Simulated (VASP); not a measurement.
# Ta2SiO3 (Cmmm) in VASP: further runs

Ta2SiO3 is run at these levels: PBE; tasks: single point, relaxation of cell and atoms.

All numbers are computed with VASP 6.6.1; they aren't measurements. Logs are shortened: lines on timing, memory, paths and dates and some standing lists are left out, and cuts for length are marked.

## 1. The cell of the first run

The structure is orthorhombic, space group Cmmm (No. 65). Conventional cell: a = 6.479 Å, b = 9.483 Å, c = 3.372 Å, α = 90.00°, β = 90.00°, γ = 90.00°. Ta (site symmetry 2/m) has 2 O at 1.91 Å within 2.5 Å. Si (site symmetry mmm) has 2 O at 1.69 Å within 2.2 Å. O (site symmetry mmm) has 2 Si at 1.69 Å within 2.2 Å. O (site symmetry m2m) has 2 Ta at 1.91 Å within 2.5 Å.

The cell was generated, and may not be a known phase.

## 2. Single point, PBE

The input, INCAR:

```
PREC = Accurate
ENCUT = 600
EDIFF = 1E-6
ISMEAR = 0
SIGMA = 0.15
LREAL = F
LASPH = T
NELM = 120
ALGO = Normal
ISIF = 2
LWAVE = F
LCHARG = T
GGA = PE
LELF = T
LVHAR = T
NBANDS = 31
GGA_COMPAT = F
```

The input, KPOINTS:

```
regular mesh
0
Gamma
  3 3 4
```

The input, POSCAR:

```
Ta2SiO3
1.0
    3.2394971378     -4.7413628865      0.0000000000
    3.2394971378      4.7413628865      0.0000000000
    0.0000000000      0.0000000000      3.3722468660
Ta Si O
2 1 3
Direct
    0.0000000000      0.5000000000      0.0000000000
    0.5000000000      0.0000000000      0.0000000000
    0.5000000000      0.5000000000      0.0000000000
    0.5000000000      0.5000000000      0.5000000000
    0.1423154037      0.8576845963      0.0000000000
    0.8576845963      0.1423154037      0.0000000000
```

Potentials or basis: VASP PAW PBE potentials, release 64 (Ta_pv, Si, O).

On the command line:

```sh
cat potpaw_PBE.64/Ta_pv/POTCAR potpaw_PBE.64/Si/POTCAR potpaw_PBE.64/O/POTCAR > POTCAR
mpirun -np 1 vasp_std > vasp.out
```

OUTCAR:

```text
PREC = Accurate
   ENCUT = 600
   EDIFF = 1E-6
   ISMEAR = 0
   LREAL = F
   LASPH = T
   NELM = 120
   ISIF = 2
   GGA = PE

 ion  position               nearest neighbor table
   1  0.000  0.500  0.000-   5 1.91   6 1.91   3 2.87   3 2.87   2 3.24   2 3.24
   2  0.500  0.000  0.000-   5 1.91   6 1.91   3 2.87   3 2.87   1 3.24   1 3.24
   3  0.500  0.500  0.000-   4 1.69   4 1.69   1 2.87   2 2.87   2 2.87   1 2.87
   4  0.500  0.500  0.500-   3 1.69   3 1.69
   5  0.142  0.858  0.000-   1 1.91   2 1.91
   6  0.858  0.142  0.000-   1 1.91   2 1.91

  LATTYP: Found a base centered orthorhombic cell.
 ALAT       =     6.4789942756
 B/A-ratio  =     1.4636107657
 C/A-ratio  =     0.5204892492

  Lattice vectors:

 A1 = (   3.2394971378,  -4.7413628865,   0.0000000000)
 A2 = (   3.2394971378,   4.7413628865,   0.0000000000)
 A3 = (   0.0000000000,   0.0000000000,   3.3722468660)

Analysis of symmetry for initial positions (statically):
=====================================================================
 Subroutine PRICEL returns:
 Original cell was already a primitive cell.

 Routine SETGRP: Setting up the symmetry group for a
 base centered orthorhombic supercell.

 Subroutine GETGRP returns: Found  8 space group operations
 (whereof  8 operations were pure point group operations)
 out of a pool of  8 trial point group operations.

The static configuration has the point symmetry D_2h.

Analysis of symmetry for dynamics (positions and initial velocities):
=====================================================================
 Subroutine PRICEL returns:
 Original cell was already a primitive cell.

 Routine SETGRP: Setting up the symmetry group for a
 base centered orthorhombic supercell.

 Subroutine GETGRP returns: Found  8 space group operations
 (whereof  8 operations were pure point group operations)
 out of a pool of  8 trial point group operations.

The dynamic configuration has the point symmetry D_2h.

 Subroutine INISYM returns: Found  8 space group operations
 (whereof  8 operations are pure point group operations),
 and found     1 'primitive' translations

----------------------------------------------------------------------------------------

                                     Primitive cell

  volume of cell :     103.5929

  direct lattice vectors                    reciprocal lattice vectors
[... 84 lines left out ...]
   EDIFFG = 0.1E-04   stopping-criterion for IOM
   NSW    =      0    number of steps for IOM
   IBRION =     -1    ionic relax: 0-MD 1-quasi-New 2-CG
   NFREE  =      0    steps in history (QN), initial steepest desc. (CG)
   ISIF   =      2    stress and relaxation
   ISYM   =      2    0-nonsym 1-usesym 2-fastsym
   POTIM  = 0.5000    time-step for ionic-motion
   TEBEG  =    0.0;   TEEND  =   0.0 temperature during run
   PSTRESS=    0.0 pullay stress
   NELECT =      44.0000    total number of electrons
   NUPDOWN=      -1.0000    fix difference up-down
   EMIN   =  10.00;   EMAX   =-10.00  energy-range for DOS
   EFERMI =   0.00;   METHOD = LEGACY
   ISMEAR =     0;   SIGMA  =   0.15  broadening in eV -4-tet -1-fermi 0-gaus
   EFERMI_NEDOS =   21; number of points for ismear=-14 and -15
   IALGO  =     38    algorithm
   IMIX   =      4    mixing-type and parameters
     AMIX     =   0.40;   BMIX     =  1.00
     AMIX_MAG =   1.60;   BMIX_MAG =  1.00
  volume/ion in A,a.u.               =      17.27       116.51
  Fermi-wavevector in a.u.,A,eV,Ry     =   1.230596  2.325490 20.604224  1.514368
  Thomas-Fermi vector in A             =   2.365439
   LORBIT       =      0    0 simple, 1 ext, 2 COOP (PROOUT), +10 PAW based schemes
   GGA     = PE    functional components
   LHFCALC =     F    Hartree Fock is set to
   AEXX    =    0.0000 exact exchange contribution
   IVDW    =     0    specifies the selected vdW correction
   LEPSILON=     F    determine dielectric tensor
   LRPA    =     F    only Hartree local field effects (RPA)
 non-spin polarized calculation
 Gauss-broadening in eV      SIGMA  =   0.15
  energy-cutoff  :      600.00
  volume of cell :      103.59
 maximum number of plane-waves:      3483
 NGX is ok and might be reduce to    48

 number of electron      44.0000000 magnetization

 Free energy of the ion-electron system (eV)
  ---------------------------------------------------
  ext. energy  EPLUGINS =         0.00000000
  ---------------------------------------------------
  free energy    TOTEN  =       -49.28747936 eV

  energy without entropy =      -49.23936381  energy(sigma->0) =      -49.26342158

 E-fermi :   3.3511     XC(G=0):  -9.8720

 val. band max:        3.3287899579   @ k =   0.0000   0.0000   0.5000
 cond. band min:       3.3591635707   @ k =  -0.3333   0.3333   0.2500
 fundamental gap:      0.0303736128
 Fermi energy:         3.3510558651

 k-point     1 :       0.0000    0.0000    0.0000
  band No.  band energies     occupation
      1     -32.6547      2.00000
      2     -32.2471      2.00000
      3     -32.1313      2.00000
      4     -32.0468      2.00000
      5     -31.9012      2.00000
      6     -31.8768      2.00000
[... 397 lines left out ...]
     30       7.2574      0.00000
     31       7.3302      0.00000

------------------------ aborting loop because EDIFF is reached ----------------------------------------

  FORCE on cell =-STRESS in cart. coord.  units (eV):
  Direction    XX          YY          ZZ          XY          YZ          ZX
  --------------------------------------------------------------------------------------
  -------------------------------------------------------------------------------------
  Total        0.4075795      0.1752848     -0.2352072      0.0000000      0.0000000      0.0000000
  in kB        6.3036602      2.7109692     -3.6377349      0.0000000      0.0000000      0.0000000
  external PRESSURE =       1.7922982 kB  Pullay stress =       0.0000000 kB

 VOLUME and BASIS-vectors are now :
 -----------------------------------------------------------------------------
  energy-cutoff  :      600.00
  volume of cell :      103.59
      direct lattice vectors                 reciprocal lattice vectors
     3.239497138 -4.741362887  0.000000000     0.154344943 -0.105454911  0.000000000
     3.239497138  4.741362887  0.000000000     0.154344943  0.105454911  0.000000000
     0.000000000  0.000000000  3.372246866     0.000000000  0.000000000  0.296538195

 POSITION                                       TOTAL-FORCE (eV/Angst)
 -----------------------------------------------------------------------------------
      1.61975      2.37068      0.00000        -0.000000     -0.000000     -0.000000
      1.61975     -2.37068      0.00000         0.000000     -0.000000     -0.000000
      3.23950      0.00000      0.00000        -0.000000      0.000000     -0.000000
      3.23950      0.00000      1.68612         0.000000     -0.000000     -0.000000
      3.23950      3.39182      0.00000        -0.000000      0.108437      0.000000
      3.23950     -3.39182      0.00000        -0.000000     -0.108437     -0.000000
 -----------------------------------------------------------------------------------
    total drift:                                0.000000      0.000000      0.000000

  FREE ENERGIE OF THE ION-ELECTRON SYSTEM (eV)
  ---------------------------------------------------
  free  energy   TOTEN  =       -49.2874793615 eV

  energy  without entropy=      -49.2393638057  energy(sigma->0) =      -49.26342158
```

OSZICAR:

```text
N       E                     dE             d eps       ncg     rms          rms(c)
DAV:   1     0.384156405930E+03    0.38416E+03   -0.25537E+04   744   0.151E+03
DAV:   2    -0.304717930957E+02   -0.41463E+03   -0.39836E+03   866   0.390E+02
DAV:   3    -0.583436388614E+02   -0.27872E+02   -0.27286E+02   907   0.972E+01
DAV:   4    -0.588439554093E+02   -0.50032E+00   -0.49884E+00   868   0.137E+01
DAV:   5    -0.588521227457E+02   -0.81673E-02   -0.81654E-02   939   0.157E+00    0.311E+01
DAV:   6    -0.510636203374E+02    0.77885E+01   -0.70667E+01   850   0.433E+01    0.149E+01
DAV:   7    -0.494740887298E+02    0.15895E+01   -0.11646E+01   929   0.171E+01    0.958E+00
DAV:   8    -0.493266483142E+02    0.14744E+00   -0.16555E+00   948   0.715E+00    0.211E+00
DAV:   9    -0.492889972111E+02    0.37651E-01   -0.17081E-01   901   0.204E+00    0.701E-01
DAV:  10    -0.492875304973E+02    0.14667E-02   -0.26804E-02   881   0.902E-01    0.505E-01
DAV:  11    -0.492874993822E+02    0.31115E-04   -0.46448E-03   903   0.407E-01    0.177E-01
DAV:  12    -0.492874749177E+02    0.24465E-04   -0.68369E-04   863   0.172E-01    0.401E-02
DAV:  13    -0.492874826142E+02   -0.76965E-05   -0.22883E-04   865   0.731E-02    0.286E-02
DAV:  14    -0.492874760525E+02    0.65617E-05   -0.61339E-05   905   0.481E-02    0.856E-03
DAV:  15    -0.492874792812E+02   -0.32287E-05   -0.96121E-06   843   0.167E-02    0.384E-03
DAV:  16    -0.492874793615E+02   -0.80321E-07   -0.11876E-06   531   0.592E-03
   1 F= -.49287479E+02 E0= -.49263422E+02  d E =-.481156E-01
```

It took 31 s on 1 thread of Intel Xeon 8481C, shared host; peak memory 0.26 GiB.

What came out:

- Free energy: -49.2875 eV
- Pressure: 0.2 GPa
- Largest force: 0.108 eV/Å
- Band gap on the k mesh: zero (bands 22 and 23 overlap by 0.49 eV)

Forces on the atoms (eV/Å):
```
Ta   0.000  0.000  0.000
Ta   0.000  0.000  0.000
Si   0.000  0.000  0.000
O    0.000  0.000  0.000
O    0.000  0.108  0.000
O    0.000 -0.108  0.000
```

Levels at points of the mesh, in eV from the Fermi level:
| k point | band 20 | band 21 | band 22 | band 23 | band 24 | band 25 |
| --- | --- | --- | --- | --- | --- | --- |
| (0.00, 0.00, 0.00) | -2.42 | -1.91 | 0.04 | 0.72 | 1.01 | 1.55 |
| (0.00, 0.00, 0.50) | -0.37 | -0.02 | 0.18 | 0.19 | 0.27 | 1.15 |

Caveat: the k points lie up to 0.47 Å⁻¹ apart; spin-orbit coupling is left out, which moves the levels of the heavy elements.

## 3. Relaxation of cell and atoms, PBE

This run uses another cell than the first one, of 12.98 Å³/atom.

The input, INCAR:

```
  PREC = Accurate
  ENCUT = 600
  EDIFF = 1E-7
  ISMEAR = 0
  SIGMA = 0.15
  LREAL = F
  LASPH = T
  NELM = 120
  ALGO = Normal
  ISIF = 3
  LWAVE = F
  LCHARG = F
  GGA = PE
  IBRION = 2
  NSW = 36
  EDIFFG = -0.08
  GGA_COMPAT = F
  NELMIN = 4
```

The input, KPOINTS:

```
regular mesh
0
Gamma
  3 3 3
```

The input, POSCAR:

```
Ta2SiO3
1.0
    1.8980297800     -5.8773775100      0.0000000000
    1.8980297800      5.8773775100      0.0000000000
    0.0000000000      0.0000000000      3.4909439800
Ta Si O
2 1 3
Direct
    0.6578390000      0.3421610000      0.0000000000
    0.3421610000      0.6578390000      0.0000000000
    0.0000000000      0.0000000000      0.5000000000
    0.8206539900      0.1793460100      0.0000000000
    0.5000000000      0.5000000000      0.0000000000
    0.1793460100      0.8206539900      0.0000000000
```

Potentials or basis: VASP PAW PBE potentials, release 64 (Ta_pv, Si, O).

On the command line:

```sh
cat potpaw_PBE.64/Ta_pv/POTCAR potpaw_PBE.64/Si/POTCAR potpaw_PBE.64/O/POTCAR > POTCAR
mpirun -np 1 vasp_std > vasp.out
```

Wall time 9.1 min (1 thread of Intel Xeon 8481C, shared host); peak memory 0.27 GiB.

The run converged. Its results:

```yaml
Free_energy: -51.3695 eV
Relaxed_volume: 13.32 Å³/atom
Relaxed_cell: a = 7.087 Å, b = 7.087 Å, c = 3.080 Å, α = 90.00°, β = 90.00°, γ = 148.88°
Space_group_after_relaxing_to_0.1_Å: Cmmm (No. 65)
Pressure_after_relaxing: -0.6 GPa
Largest_force_after_relaxing: 0.036 eV/Å
Band_gap_on_the_k_mesh: zero (bands 22 and 23 overlap by 0.70 eV)
```

Forces on the atoms (eV/Å):
```
Ta   0.000 -0.017  0.000
Ta   0.000  0.017  0.000
Si   0.000  0.000  0.000
O    0.000 -0.036  0.000
O    0.000  0.000  0.000
O    0.000  0.036  0.000
```

Stress tensor (GPa, compression positive):
```
-0.39  0.00  0.00
 0.00 -0.74  0.00
 0.00  0.00 -0.76
```

Final structure:
```
CELL_PARAMETERS angstrom
1.90112 -6.82744 0.00000
1.90112 6.82744 0.00000
0.00000 0.00000 3.07959
ATOMIC_POSITIONS crystal
Ta 0.64574 0.35426 0.00000
Ta 0.35426 0.64574 0.00000
Si 0.00000 0.00000 0.50000
O 0.80181 0.19819 0.00000
O 0.50000 0.50000 0.00000
O 0.19819 0.80181 0.00000
```

Levels at points of the mesh, in eV from the Fermi level:
| k point | band 19 | band 20 | band 21 | band 22 | band 23 | band 24 | band 25 | band 26 |
| --- | --- | --- | --- | --- | --- | --- | --- | --- |
| (0.00, 0.00, 0.00) | -3.52 | -3.31 | -3.27 | 0.53 | 1.72 | 1.82 | 1.95 | 1.99 |

Caveat: the k points lie up to 0.68 Å⁻¹ apart in the final cell, too coarse for converged energies and pressures of a metal; spin-orbit coupling is left out, which moves the levels of the heavy elements; the relaxation stopped at a loose force limit of 0.08 eV/Å, so its end isn't a converged minimum.

The gap in the log of VASP goes by the Fermi energy; the results here count the filled bands.